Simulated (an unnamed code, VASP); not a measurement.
# One calculation of SnSe, two programs

File POSCAR:

```
SnSe
1.0
    4.5135943675      0.0000000000      0.0000000000
    0.0000000000      4.0779318305      0.0000000000
    0.0000000000      0.0000000000     28.9676653036
Sn Se
2 2
Direct
    0.0916655345      0.0000000000      0.3792674588
    0.5916655345      0.5000000000      0.2766362808
    0.5083344655      0.5000000000      0.3690757533
    0.0083344655      0.0000000000      0.2868279863
```

Contents of INCAR.step1:

```
SYSTEM = SnSe
PREC = Accurate
ENCUT = 400
EDIFF = 1E-5
ISMEAR = 0
SIGMA = 0.01
LREAL = .False.
LASPH = .True.
NELM = 120
ALGO = Normal
ISIF = 2
LWAVE = .True.
LCHARG = .False.
LDIPOL = .True.
IDIPOL = 3
DIPOL = 0.5 0.5 0.328
GGA = PE
NBANDS = 28
GGA_COMPAT = .False.
NELMDL = -8
```

Contents of INCAR.step2:

```
SYSTEM = SnSe
PREC = Accurate
ENCUT = 400
EDIFF = 1E-6
ISMEAR = 0
SIGMA = 0.01
LREAL = .False.
LASPH = .True.
NELM = 120
ALGO = Normal
ISIF = 2
LWAVE = .False.
LCHARG = .False.
LDIPOL = .True.
IDIPOL = 3
DIPOL = 0.5 0.5 0.328
GGA = PE
LHFCALC = .True.
HFSCREEN = 0.2079
PRECFOCK = Normal
ISTART = 1
NBANDS = 28
GGA_COMPAT = .False.
```

File KPOINTS:

```
Automatic mesh
0
Gamma
  4 4 1
  0 0 0
```

Input for the unnamed code:

```yaml
crystal:
  lattice:
    - [4.5135943675, 0.0, 0.0]
    - [0.0, 4.0779318305, 0.0]
    - [0.0, 0.0, 28.9676653036]
  atoms:
    - { symbol: Sn, position: [0.0916655345, 0.0, 0.3792674588] }
    - { symbol: Se, position: [0.5083344655, 0.5, 0.3690757533] }
    - { symbol: Sn, position: [0.5916655345, 0.5, 0.2766362808] }
    - { symbol: Se, position: [0.0083344655, 0.0, 0.2868279863] }
  periodic: [true, true, false]
kpoints:
  mp_grid: { grid: [4, 4, 1] }
  band_path:
    path:
      - [0.0, 0.0, 0.0]
      - [0.5, 0.0, 0.0]
      - [0.5, 0.5, 0.0]
      - [0.0, 0.5, 0.0]
      - [0.4, 0.0, 0.0]
      - [0.393229, 0.0, 0.0]
      - [0.0, 0.411458, 0.0]
    npoints: 1
hamiltonian:
  xc: hse06
scf:
  occupations: { method: fixed }
  n_extra_bands: 5
output:
  forces: true
  stress: true
  eigenvalues: true
```

Change from the starting cell: hydrostatic strain -2.0%.

Alike in both runs: task single point; functional HSE06; k mesh 4 × 4 × 1; no spin polarisation.

```csv
,VASP,unnamed code
version,VASP 6.6.1,unnamed code
potentials or method,"VASP PAW PBE potentials, release 64 (Sn_d, Se)","plane waves, PAW"
plane-wave cutoff (eV),400,420
occupations,"gaussian, width 0.01 eV",fixed
valence electrons in the cell,40,60
```

|  | VASP | unnamed code | unnamed code less VASP |
| --- | --- | --- | --- |
| gap on the k mesh at the Fermi level (eV) | 2.03 | 2.04 | +0.002 |
| rms of the force components (eV/Å) | 0.038 | 0.038 | -0.0005 |

VASP's potentials hold 40 valence electrons a cell and the unnamed code's 60, so a difference there can come from the potentials and not from the codes. The unnamed code's warnings: stress exchange threshold loose, stress scf threshold loose.

Time and hardware:

- unnamed code: 57 s of wall time on 1 NVIDIA H100 GPU, with 2 threads of an AMD EPYC 7R13 (Zen 3).

Each time is that of a single run on a shared host, so it is rough. A run may also have computed things that aren't shown. The unnamed code was a development build. These times show the scale of the cost.
